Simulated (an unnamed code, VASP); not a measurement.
## GaSb in VASP and in the unnamed code

```
Ga Sb
1.0
     0.00000    3.10692    3.10692
     3.10692    0.00000    3.10692
     3.10692    3.10692    0.00000
Ga Sb
1 1
Direct
  0.00000 0.00000 0.00000
  0.25000 0.25000 0.25000
```

Alike in both runs: task single point; functional r2SCAN; k mesh 12 × 12 × 12; occupations gaussian, width 0.1 eV; no spin polarisation.

```csv
,VASP,unnamed code
version,VASP 6.6.1,unnamed code
potentials or method,"VASP PAW PBE potentials, release 64 (Ga_d, Sb)","scalar-relativistic, plane waves, PAW"
plane-wave cutoff (eV),550,500
valence electrons in the cell,18,28
```

The unnamed code gave:

* gap on the k mesh at the Fermi level (eV): 0.12
* least direct gap on the mesh (eV): 0.12
* pressure (GPa): -1.9

Problem. Estimate VASP's values.

Solution. gap on the k mesh at the Fermi level (eV): 0.10; least direct gap on the mesh (eV): 0.10; pressure (GPa): -1.9.

VASP's potentials were made for PBE, not for r2SCAN. VASP's potentials hold 18 valence electrons a cell and the unnamed code's 28, so a difference there can come from the potentials and not from the codes.

Spin-orbit coupling is off throughout.

How long it took:

- unnamed code: 19 s of wall time on 1 thread of an Intel Xeon at 2.7 GHz, started by `dft run input.yaml --threads 1 --pin off --max-ram 2560MiB --backend cpu --events-out ev --progress --plain --runs-dir out`.

Each run was timed once on a host shared with other jobs, which can slow it. A time includes anything else that the run computed. The unnamed code was a development build. These times show the scale of the cost.
